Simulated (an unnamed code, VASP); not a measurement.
**FeCo in VASP and in the unnamed code**

```xyz
2
Lattice="2.7429 0.0000 0.0000 0.0000 2.7429 0.0000 0.0000 0.0000 2.7429" Properties=species:S:1:pos:R:3 pbc="T T T"
Fe    1.3714    1.3714    1.3714
Co    0.0000    0.0000    0.0000
```

Alike in both runs: task single point; functional PBEsol; k mesh 18 × 18 × 18; occupations gaussian, width 0.15 eV; no spin polarisation.

|  | VASP | unnamed code |
| --- | --- | --- |
| version | VASP 6.6.1 | unnamed code |
| potentials or method | VASP PAW PBE potentials, release 64 (Fe, Co) | scalar-relativistic, plane waves, PAW |
| plane-wave cutoff (eV) | 600 | 520 |
| valence electrons in the cell | 17 | 33 |

The unnamed code gave:

| Quantity | Value |
| --- | --- |
| gap on the k mesh at the Fermi level (eV) | none |
| pressure (GPa) | -5.6 |

Task: Which values does VASP return?

Result: gap on the k mesh at the Fermi level (eV): none; pressure (GPa): -6.2.

VASP's potentials were made for PBE, not for PBEsol, and the unnamed code warns of the same on its side. A gap of «none» marks a metal or a gap that the smearing closes. With one functional, cell and mesh, what is left measures potentials, basis and numerics. VASP's potentials hold 17 valence electrons a cell and the unnamed code's 33, so a difference there can come from the potentials and not from the codes.

Cost of the runs:

- unnamed code: 6.7 s of wall time on 2 threads of an Arm Neoverse N1, started by `dft run input.yaml --threads 2 --pin off --max-ram 4096MiB --backend cpu --events-out ev --progress --plain --runs-dir out`.

Each run was timed once on a host shared with other jobs, which can slow it. A run may also have computed things that aren't shown. The unnamed code was a development build.
